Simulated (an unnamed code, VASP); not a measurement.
**Two plane-wave programs on Al3Au**

```
Au Al
1.0
    -2.02533    2.02533    4.05660
     2.02533   -2.02533    4.05660
     2.02533    2.02533   -4.05660
Au Al
1 3
Cartesian
  0.0000 0.0000 0.0000
  0.0000 0.0000 4.0566
  2.0253 0.0000 2.0283
  0.0000 2.0253 2.0283
```

Alike in both runs: task relaxation of cell and atoms; functional PBEsol; k mesh 9 × 9 × 9; occupations fermi-dirac, width 0.05 eV; no spin polarisation.

```csv
,VASP,unnamed code
version,VASP 6.6.1,unnamed code
potentials or method,"VASP PAW PBE potentials, release 64 (Au, Al)",unnamed-code PAW
plane-wave cutoff (eV),600,420
valence electrons in the cell,20,28
```

```csv
,VASP,unnamed code,unnamed code less VASP
"gap on the k mesh at the Fermi level, each at its own relaxed structure (eV)",none,none,-
relaxed volume (Å³/atom),16.18,16.20,+0.019
relaxed length of the cell vector where the two differ most in proportion (Å),4.914,4.915,+0.0015
```

VASP's potentials were made for PBE, not for PBEsol. A gap of «none» marks a metal or a gap that the smearing closes. VASP's potentials hold 20 valence electrons a cell and the unnamed code's 28, so a difference there can come from the potentials and not from the codes.

Neither program's run includes spin-orbit coupling. Noted on the unnamed code's run: the plane-wave basis is chosen anew once the cell has moved, so the energies of steps on either side of that aren't comparable.

Run times:

|  | VASP | unnamed code |
| --- | --- | --- |
| wall time | not given | 18 s |
| run on | 1 core | 2 threads |
| processor | Intel Xeon 6975P-C (Granite Rapids) | Arm Neoverse V1 |
| launch command | `mpirun -np 1 vasp_std > vasp.out` | `dft run input.yaml --threads 2 --pin off --max-ram 5632MiB --backend cpu --events-out ev --progress --plain --runs-dir out` |

Each run was timed once on a host shared with other jobs, which can slow it. The unnamed code's time covers its whole relaxation, of 5 steps. The unnamed code was a development build. These times show the scale of the cost.
